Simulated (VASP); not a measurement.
# P2Rh2W (I4/mmm) in VASP: single point with r2SCAN+U

Aim: the single point of P2Rh2W with r2SCAN+U.

Program: VASP 6.6.1. These are calculated values, not measurements. Logs are shortened: lines on timing, memory, paths and dates and some standing lists are left out, and cuts for length are marked.

## (1) The cell of the first run

The structure is tetragonal, space group I4/mmm (No. 139). The conventional cell has a = 3.592 Å, b = 3.592 Å, c = 12.008 Å, α = 90.00°, β = 90.00°, γ = 90.00°. W (site symmetry 4/mmm) has 8 P at 3.05 Å and 8 Rh at 3.50 Å and 4 W at 3.59 Å within 4.0 Å. Rh (site symmetry -4m2) has 4 P at 2.23 Å and 4 Rh at 2.54 Å within 2.9 Å. Within 2.9 Å of P (site symmetry 4mm) lie 4 Rh at 2.23 Å.

## (2) Single point, r2SCAN+U

File POSCAR:

```
P2Rh2W
1.0
    0.0000000000      3.5915870000      0.0000000000
    3.5915870000      0.0000000000      0.0000000000
    1.7957930000      1.7957930000     -6.0041640000
W Rh P
1 2 2
Direct
    0.0000000000      0.0000000000      0.0000000000
    0.7500000000      0.2500000000      0.5000000000
    0.2500000000      0.7500000000      0.5000000000
    0.3600000000      0.3600000000      0.2800000000
    0.6400000000      0.6400000000      0.7200000000
```

File INCAR.step1:

```
SYSTEM = P2Rh2W
ALGO = Normal
EDIFF = 1E-5
ENCUT = 680
GGA = PE
GGA_COMPAT = .False.
ISMEAR = 0
LASPH = .True.
LCHARG = .False.
LDAU = .True.
LDAUJ = 0 0.7 0
LDAUL = -1 2 -1
LDAUTYPE = 1
LDAUU = 0 3.86 0
LMAXMIX = 4
LREAL = .False.
LWAVE = .True.
NBANDS = 37
NELM = 200
PREC = Accurate
SIGMA = 0.0137
```

File INCAR.step2:

```
SYSTEM = P2Rh2W
ALGO = Normal
EDIFF = 1E-6
ENCUT = 680
GGA_COMPAT = .False.
ISIF = 2
ISMEAR = 0
ISTART = 1
LASPH = .True.
LCHARG = .False.
LDAU = .True.
LDAUJ = 0 0.7 0
LDAUL = -1 2 -1
LDAUPRINT = 1
LDAUTYPE = 1
LDAUU = 0 3.86 0
LMAXMIX = 4
LMIXTAU = .True.
LREAL = .False.
LWAVE = .False.
METAGGA = R2SCAN
NBANDS = 37
NELM = 200
PREC = Accurate
SIGMA = 0.0137
```

File KPOINTS:

```
k-points
0
Gamma
  7 7 7
  0 0 0
```

Potentials or basis: VASP PAW PBE potentials, release 64 (W_sv, Rh_sv_GW, P).

On the command line:

```
$ cat potpaw_PBE.64/W_sv/POTCAR potpaw_PBE.64/Rh_sv_GW/POTCAR potpaw_PBE.64/P/POTCAR > POTCAR
$ cp INCAR.step1 INCAR
$ mpirun -np 1 vasp_std > vasp.out
$ cp INCAR.step2 INCAR
$ mpirun -np 1 vasp_std > vasp.out
```

OUTCAR:

```text
SYSTEM = P2Rh2W
   EDIFF = 1E-6
   ENCUT = 680
   ISIF = 2
   ISMEAR = 0
   ISTART = 1
   LASPH = .True.
   LREAL = .False.
   METAGGA = R2SCAN
   NELM = 200
   PREC = Accurate

 ion  position               nearest neighbor table
   1  0.000  0.000  0.000-   4 3.05   5 3.05   5 3.05   5 3.05   4 3.05   4 3.05   5 3.05   4 3.05

   2  0.750  0.250  0.500-   4 2.23   5 2.23   4 2.23   5 2.23   3 2.54   3 2.54   3 2.54   3 2.54

   3  0.250  0.750  0.500-   4 2.23   5 2.23   4 2.23   5 2.23   2 2.54   2 2.54   2 2.54   2 2.54

   4  0.360  0.360  0.280-   2 2.23   3 2.23   3 2.23   2 2.23   1 3.05   1 3.05   1 3.05   1 3.05

   5  0.640  0.640  0.720-   2 2.23   3 2.23   3 2.23   2 2.23   1 3.05   1 3.05   1 3.05   1 3.05

  LATTYP: Found a body centered tetragonal cell.
 ALAT       =     3.5915870000
 C/A-ratio  =     3.3434601473

  Lattice vectors:

 A1 = (  -1.7957930000,   1.7957940000,   6.0041640000)
 A2 = (   1.7957940000,  -1.7957930000,   6.0041640000)
 A3 = (   1.7957930000,   1.7957930000,  -6.0041640000)

Analysis of symmetry for initial positions (statically):
=====================================================================
 Subroutine PRICEL returns:
 Original cell was already a primitive cell.

 Routine SETGRP: Setting up the symmetry group for a
 body centered tetragonal supercell.

 Subroutine GETGRP returns: Found 16 space group operations
 (whereof 16 operations were pure point group operations)
 out of a pool of 16 trial point group operations.

The static configuration has the point symmetry D_4h.

Analysis of symmetry for dynamics (positions and initial velocities):
=====================================================================
 Subroutine PRICEL returns:
 Original cell was already a primitive cell.

 Routine SETGRP: Setting up the symmetry group for a
 body centered tetragonal supercell.

 Subroutine GETGRP returns: Found 16 space group operations
 (whereof 16 operations were pure point group operations)
 out of a pool of 16 trial point group operations.

The dynamic configuration has the point symmetry D_4h.

 Subroutine INISYM returns: Found 16 space group operations
 (whereof 16 operations are pure point group operations),
 and found     1 'primitive' translations

----------------------------------------------------------------------------------------

                                     Primitive cell

  volume of cell :      77.4507

  direct lattice vectors                    reciprocal lattice vectors
     0.000000000  3.591587000  0.000000000     0.000000000  0.278428450  0.083275517
     3.591587000  0.000000000  0.000000000     0.278428450  0.000000000  0.083275517
     1.795793000  1.795793000 -6.004164000     0.000000000  0.000000000 -0.166551080

  length of vectors
     3.591587000  3.591587000  6.519181723     0.290615232  0.290615232  0.166551080

  position of ions in fractional coordinates (direct lattice)
     0.000000000  0.000000000  0.000000000
     0.750000000  0.250000000  0.500000000
     0.250000000  0.750000000  0.500000000
     0.360000000  0.360000000  0.280000000
     0.640000000  0.640000000  0.720000000

  ion indices of the primitive-cell ions
   primitive index   ion index
                 1           1
                 2           2
                 3           3
                 4           4
                 5           5

----------------------------------------------------------------------------------------

[... 99 lines left out ...]
   LHFCALC =     F    Hartree Fock is set to
   AEXX    =    0.0000 exact exchange contribution
   IVDW    =     0    specifies the selected vdW correction
   LEPSILON=     F    determine dielectric tensor
   LRPA    =     F    only Hartree local field effects (RPA)
 non-spin polarized calculation
 Gauss-broadening in eV      SIGMA  =   0.01
  energy-cutoff  :      680.00
  volume of cell :       77.45
 maximum number of plane-waves:      3149
   NGX = 15   NGY = 15   NGZ = 27

atom =   2  type =  2  l = 2

 onsite density matrix

spin component  1

  0.6371  0.0000  0.0000  0.0000  0.0000
  0.0000  0.6832  0.0000  0.0000 -0.0000
  0.0000  0.0000  0.7359  0.0000 -0.0000
  0.0000  0.0000  0.0000  0.6832  0.0000
  0.0000 -0.0000 -0.0000  0.0000  0.7339

spin component  2

  0.6371  0.0000  0.0000  0.0000  0.0000
  0.0000  0.6832  0.0000  0.0000 -0.0000
  0.0000  0.0000  0.7359  0.0000 -0.0000
  0.0000  0.0000  0.0000  0.6832  0.0000
  0.0000 -0.0000 -0.0000  0.0000  0.7339

 occupancies and eigenvectors

  o =  0.6371  v =  1.0000 -0.0000  0.0000 -0.0000 -0.0000  0.0000  0.0000  0.0000  0.0000  0.0000      0.0000  0.0000  0.0000  0.0000  0.0000  0.0000  0.0000  0.0000  0.0000  0.0000
  o =  0.6371  v =  0.0000  0.0000  0.0000  0.0000  0.0000  1.0000 -0.0000  0.0000 -0.0000 -0.0000      0.0000  0.0000  0.0000  0.0000  0.0000  0.0000  0.0000  0.0000  0.0000  0.0000
  o =  0.6832  v = -0.0000 -0.7073  0.0000  0.7069 -0.0000  0.0000  0.0000  0.0000  0.0000  0.0000      0.0000  0.0000  0.0000  0.0000  0.0000  0.0000  0.0000  0.0000  0.0000  0.0000
  o =  0.6832  v =  0.0000  0.0000  0.0000  0.0000  0.0000 -0.0000 -0.7073  0.0000  0.7069 -0.0000      0.0000  0.0000  0.0000  0.0000  0.0000  0.0000  0.0000  0.0000  0.0000  0.0000
  o =  0.6832  v = -0.0000 -0.7069  0.0000 -0.7073  0.0000  0.0000  0.0000  0.0000  0.0000  0.0000      0.0000  0.0000  0.0000  0.0000  0.0000  0.0000  0.0000  0.0000  0.0000  0.0000
  o =  0.6832  v =  0.0000  0.0000  0.0000  0.0000  0.0000 -0.0000 -0.7069  0.0000 -0.7073  0.0000      0.0000  0.0000  0.0000  0.0000  0.0000  0.0000  0.0000  0.0000  0.0000  0.0000
  o =  0.7339  v = -0.0000  0.0000 -0.0000 -0.0000 -1.0000  0.0000  0.0000  0.0000  0.0000  0.0000      0.0000  0.0000  0.0000  0.0000  0.0000  0.0000  0.0000  0.0000  0.0000  0.0000
  o =  0.7339  v =  0.0000  0.0000  0.0000  0.0000  0.0000 -0.0000  0.0000 -0.0000 -0.0000 -1.0000      0.0000  0.0000  0.0000  0.0000  0.0000  0.0000  0.0000  0.0000  0.0000  0.0000
  o =  0.7359  v =  0.0000  0.0000  0.0000  0.0000  0.0000  0.0000  0.0000  1.0000  0.0000 -0.0000      0.0000  0.0000  0.0000  0.0000  0.0000  0.0000  0.0000  0.0000  0.0000  0.0000
  o =  0.7359  v =  0.0000  0.0000  1.0000  0.0000 -0.0000  0.0000  0.0000  0.0000  0.0000  0.0000      0.0000  0.0000  0.0000  0.0000  0.0000  0.0000  0.0000  0.0000  0.0000  0.0000

atom =   3  type =  2  l = 2

 onsite density matrix

spin component  1

  0.6371  0.0000  0.0000  0.0000  0.0000
  0.0000  0.6832  0.0000  0.0000 -0.0000
  0.0000  0.0000  0.7359  0.0000 -0.0000
  0.0000  0.0000  0.0000  0.6832  0.0000
  0.0000 -0.0000 -0.0000  0.0000  0.7339

spin component  2

  0.6371  0.0000  0.0000  0.0000  0.0000
  0.0000  0.6832  0.0000  0.0000 -0.0000
  0.0000  0.0000  0.7359  0.0000 -0.0000
  0.0000  0.0000  0.0000  0.6832  0.0000
  0.0000 -0.0000 -0.0000  0.0000  0.7339

 occupancies and eigenvectors

  o =  0.6371  v =  1.0000 -0.0000  0.0000 -0.0000 -0.0000  0.0000  0.0000  0.0000  0.0000  0.0000      0.0000  0.0000  0.0000  0.0000  0.0000  0.0000  0.0000  0.0000  0.0000  0.0000
  o =  0.6371  v =  0.0000  0.0000  0.0000  0.0000  0.0000  1.0000 -0.0000  0.0000 -0.0000 -0.0000      0.0000  0.0000  0.0000  0.0000  0.0000  0.0000  0.0000  0.0000  0.0000  0.0000
  o =  0.6832  v = -0.0000 -0.7077  0.0000  0.7065 -0.0000  0.0000  0.0000  0.0000  0.0000  0.0000      0.0000  0.0000  0.0000  0.0000  0.0000  0.0000  0.0000  0.0000  0.0000  0.0000
  o =  0.6832  v =  0.0000  0.0000  0.0000  0.0000  0.0000 -0.0000 -0.7077  0.0000  0.7065 -0.0000      0.0000  0.0000  0.0000  0.0000  0.0000  0.0000  0.0000  0.0000  0.0000  0.0000
  o =  0.6832  v = -0.0000 -0.7065  0.0000 -0.7077  0.0000  0.0000  0.0000  0.0000  0.0000  0.0000      0.0000  0.0000  0.0000  0.0000  0.0000  0.0000  0.0000  0.0000  0.0000  0.0000
  o =  0.6832  v =  0.0000  0.0000  0.0000  0.0000  0.0000 -0.0000 -0.7065  0.0000 -0.7077  0.0000      0.0000  0.0000  0.0000  0.0000  0.0000  0.0000  0.0000  0.0000  0.0000  0.0000
  o =  0.7339  v = -0.0000  0.0000 -0.0000 -0.0000 -1.0000  0.0000  0.0000  0.0000  0.0000  0.0000      0.0000  0.0000  0.0000  0.0000  0.0000  0.0000  0.0000  0.0000  0.0000  0.0000
  o =  0.7339  v =  0.0000  0.0000  0.0000  0.0000  0.0000 -0.0000  0.0000 -0.0000 -0.0000 -1.0000      0.0000  0.0000  0.0000  0.0000  0.0000  0.0000  0.0000  0.0000  0.0000  0.0000
  o =  0.7359  v =  0.0000  0.0000  0.0000  0.0000  0.0000  0.0000  0.0000  1.0000  0.0000 -0.0000      0.0000  0.0000  0.0000  0.0000  0.0000  0.0000  0.0000  0.0000  0.0000  0.0000
  o =  0.7359  v =  0.0000  0.0000  1.0000  0.0000 -0.0000  0.0000  0.0000  0.0000  0.0000  0.0000      0.0000  0.0000  0.0000  0.0000  0.0000  0.0000  0.0000  0.0000  0.0000  0.0000

 number of electron      58.0000007 magnetization

 Free energy of the ion-electron system (eV)
  ---------------------------------------------------
  ext. energy  EPLUGINS =         0.00000000
  ---------------------------------------------------
  free energy    TOTEN  =      -106.22024435 eV

  energy without entropy =     -106.21976570  energy(sigma->0) =     -106.22000502

 E-fermi :   9.7960     XC(G=0): -13.2385

 val. band max:        9.7959969260   @ k =   0.0000   0.0000   0.1429
 cond. band min:       9.8164383166   @ k =  -0.2857   0.0000   0.2857
 fundamental gap:      0.0204413905
 Fermi energy:         9.7960305758

 k-point     1 :       0.0000    0.0000    0.0000
  band No.  band energies     occupation
      1     -71.3597      2.00000
      2     -71.1808      2.00000
      3     -66.9070      2.00000
      4     -38.9185      2.00000
      5     -38.9185      2.00000
      6     -38.4869      2.00000
[... 949 lines left out ...]
     36      12.9325      0.00000
     37      15.5091      0.00000

 [... further k-points ...]
[... 5 lines left out ...]
  --------------------------------------------------------------------------------------
  -------------------------------------------------------------------------------------
  Total        6.0006170      6.0006170     -2.7282135     -0.0000000     -0.0000002     -0.0000002
  in kB      124.1312594    124.1312594    -56.4369594     -0.0000000     -0.0000047     -0.0000047
  external PRESSURE =      63.9418531 kB  Pullay stress =       0.0000000 kB

 VOLUME and BASIS-vectors are now :
 -----------------------------------------------------------------------------
  energy-cutoff  :      680.00
  volume of cell :       77.45
      direct lattice vectors                 reciprocal lattice vectors
     0.000000000  3.591587000  0.000000000     0.000000000  0.278428450  0.083275517
     3.591587000  0.000000000  0.000000000     0.278428450  0.000000000  0.083275517
     1.795793000  1.795793000 -6.004164000     0.000000000  0.000000000 -0.166551080

 POSITION                                       TOTAL-FORCE (eV/Angst)
 -----------------------------------------------------------------------------------
      0.00000      0.00000      0.00000        -0.000000     -0.000000      0.000000
      1.79579      3.59159     -3.00208        -0.000000      0.000000      0.000000
      3.59159      1.79579     -3.00208         0.000000     -0.000000     -0.000000
      1.79579      1.79579     -1.68117         0.000000      0.000000      4.457734
      3.59159      3.59159     -4.32300        -0.000000     -0.000000     -4.457734
 -----------------------------------------------------------------------------------
    total drift:                                0.000000     -0.000000      0.000000

  FREE ENERGIE OF THE ION-ELECTRON SYSTEM (eV)
  ---------------------------------------------------
  free  energy   TOTEN  =      -106.2202443499 eV

  energy  without entropy=     -106.2197656960  energy(sigma->0) =     -106.22000502
```

Run time: 7.3 min. Hardware: 1 thread of Intel Xeon Platinum 8488C (Sapphire Rapids), shared host; peak memory 0.38 GiB.

What came out:

| Property | Result |
| --- | --- |
| Free energy | -106.2202 eV |
| Pressure | 6.4 GPa |
| Largest force | 4.458 eV/Å |
| Band gap on the k mesh | zero (bands 29 and 30 overlap by 0.91 eV) |

Forces in eV/Å, atoms in the order of the input:
```
W    0.000  0.000  0.000
Rh   0.000  0.000  0.000
Rh   0.000  0.000  0.000
P    0.000  0.000  4.458
P    0.000  0.000 -4.458
```

Stress tensor (GPa, compression positive):
```
12.41  0.00  0.00
 0.00 12.41  0.00
 0.00  0.00 -5.64
```

Levels at points of the mesh, in eV from the Fermi level:
```tsv
k point	band 25	band 26	band 27	band 28	band 29	band 30	band 31	band 32	band 33	band 34
(0.00, 0.00, 0.00)	-1.47	-1.47	-1.22	-0.13	0.71	1.15	2.17	2.17	2.31	2.36
```

Eigenvalues of the final occupation matrices:
| site | spin | trace | eigenvalues |
| --- | --- | --- | --- |
| site 2 d | 1 | 3.47 | 0.64 0.68 0.68 0.73 0.74 |
| site 2 d | 2 | 3.47 | 0.64 0.68 0.68 0.73 0.74 |
| site 3 d | 1 | 3.47 | 0.64 0.68 0.68 0.73 0.74 |
| site 3 d | 2 | 3.47 | 0.64 0.68 0.68 0.73 0.74 |

Caveat: the stress differs along the axes, from -6 to 12 GPa; the PAW data sets were made with another functional, which shifts forces and pressure a little; spin-orbit coupling is left out, which moves the levels of the heavy elements; U without spin polarisation on a metal has little footing; the U is typed as a test and isn't derived for this compound.

The gap in the log of VASP goes by the Fermi energy; the results here count the filled bands.